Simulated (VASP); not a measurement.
A run of VASP 6.6.1:

POSCAR.step1

```
YN
1.0
    0.0000000000      2.3630335662      2.3630335662
    2.3630335662      0.0000000000      2.3630335662
    2.3630335662      2.3630335662      0.0000000000
Y N
1 1
Direct
    0.0000000000      0.0000000000      0.0000000000
    0.5000000000      0.5000000000      0.5000000000
```

Contents of POSCAR.step2:

```
YN
1.0
    0.0000000000      2.3887207261      2.3887207261
    2.3887207261      0.0000000000      2.3887207261
    2.3887207261      2.3887207261      0.0000000000
Y N
1 1
Direct
    0.0000000000      0.0000000000      0.0000000000
    0.5000000000      0.5000000000      0.5000000000
```

POSCAR.step3

```
YN
1.0
    0.0000000000      2.4138670027      2.4138670027
    2.4138670027      0.0000000000      2.4138670027
    2.4138670027      2.4138670027      0.0000000000
Y N
1 1
Direct
    0.0000000000      0.0000000000      0.0000000000
    0.5000000000      0.5000000000      0.5000000000
```

The input POSCAR.step4:

```
YN
1.0
    0.0000000000      2.4385000000      2.4385000000
    2.4385000000      0.0000000000      2.4385000000
    2.4385000000      2.4385000000      0.0000000000
Y N
1 1
Direct
    0.0000000000      0.0000000000      0.0000000000
    0.5000000000      0.5000000000      0.5000000000
```

The input POSCAR.step5:

```
YN
1.0
    0.0000000000      2.4626451346      2.4626451346
    2.4626451346      0.0000000000      2.4626451346
    2.4626451346      2.4626451346      0.0000000000
Y N
1 1
Direct
    0.0000000000      0.0000000000      0.0000000000
    0.5000000000      0.5000000000      0.5000000000
```

The input POSCAR.step6:

```
YN
1.0
    0.0000000000      2.4863258675      2.4863258675
    2.4863258675      0.0000000000      2.4863258675
    2.4863258675      2.4863258675      0.0000000000
Y N
1 1
Direct
    0.0000000000      0.0000000000      0.0000000000
    0.5000000000      0.5000000000      0.5000000000
```

File POSCAR.step7:

```
YN
1.0
    0.0000000000      2.5095639047      2.5095639047
    2.5095639047      0.0000000000      2.5095639047
    2.5095639047      2.5095639047      0.0000000000
Y N
1 1
Direct
    0.0000000000      0.0000000000      0.0000000000
    0.5000000000      0.5000000000      0.5000000000
```

INCAR

```
GGA = PS
ISMEAR = 0
SIGMA = 0.03
LWAVE = False
LCHARG = False
ISIF = 2
NSW = 0
ENCUT = 670
PREC = Accurate
LASPH = True
LREAL = False
ALGO = Normal
EDIFF = 1E-7
NELM = 120
GGA_COMPAT = False
EFERMI = MIDGAP
```

KPOINTS

```
k-points
0
Gamma
  8 8 8
```

Potentials or basis: VASP PAW PBE potentials, release 64 (Y_sv_GW, N_GW).

Command:

```bash
$ cat potpaw_PBE.64/Y_sv_GW/POTCAR potpaw_PBE.64/N_GW/POTCAR > POTCAR
$ cp POSCAR.step1 POSCAR
$ mpirun -np 1 vasp_std > vasp.out
$ cp POSCAR.step2 POSCAR
$ mpirun -np 1 vasp_std > vasp.out
$ cp POSCAR.step3 POSCAR
$ mpirun -np 1 vasp_std > vasp.out
$ cp POSCAR.step4 POSCAR
$ mpirun -np 1 vasp_std > vasp.out
$ cp POSCAR.step5 POSCAR
$ mpirun -np 1 vasp_std > vasp.out
$ cp POSCAR.step6 POSCAR
$ mpirun -np 1 vasp_std > vasp.out
$ cp POSCAR.step7 POSCAR
$ mpirun -np 1 vasp_std > vasp.out
```

Hardware: 1 thread of Intel(R) Xeon(R) 6975P-C (Granite Rapids), with other jobs on the host.

Task: Estimate the wall time of this run.

Result: It took 90 s on 1 thread of Intel(R) Xeon(R) 6975P-C (Granite Rapids) (shared host), peak memory 0.18 GiB. Counts: k points 29.
